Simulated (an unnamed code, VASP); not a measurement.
WSeS in VASP and in the unnamed code

```xyz
3
Lattice="3.2741 0.0000 0.0000 -1.6370 2.8354 0.0000 0.0000 0.0000 24.5200" Properties=species:S:1:pos:R:3 pbc="T T T"
S     0.0000    0.0000   13.5122
W     0.0000    1.8903   15.0065
Se    0.0000    0.0000   16.6867
```

Alike in both runs: task single point; functional PBEsol; dispersion D3(BJ); k mesh 12 × 12 × 1; occupations gaussian, width 0.04 eV; no spin polarisation.

|  | VASP | unnamed code |
| --- | --- | --- |
| version | VASP 6.6.1 | unnamed code |
| potentials or method | VASP PAW PBE potentials, release 64 (S, W_sv, Se) | scalar-relativistic, plane waves, PAW |
| plane-wave cutoff (eV) | 400 | 420 |
| valence electrons in the cell | 26 | 36 |

The unnamed code gave:

- gap on the k mesh at the Fermi level (eV): 1.36
- least direct gap on the mesh (eV): 1.54
- rms of the force components (eV/Å): 0.099

**Question.** Which values does VASP return?

**Answer.** gap on the k mesh at the Fermi level (eV): 1.37; least direct gap on the mesh (eV): 1.54; rms of the force components (eV/Å): 0.099.

VASP's potentials were made for PBE, not for PBEsol. Atom by atom the forces differ by 0.024 eV/Å (rms over components). VASP's potentials hold 26 valence electrons a cell and the unnamed code's 36, so a difference there can come from the potentials and not from the codes.

Neither program's run includes spin-orbit coupling.

Cost of the runs:

- unnamed code: 3.4 s of wall time on 2 threads of an Intel Xeon 6975P-C (Granite Rapids), started by `dft run input.yaml --threads 2 --pin off --max-ram 5120MiB --backend cpu --events-out ev --progress --plain --runs-dir out`.

Each run was timed once on a host shared with other jobs, which can slow it. A run may also have computed things that aren't shown. The unnamed code was a development build.
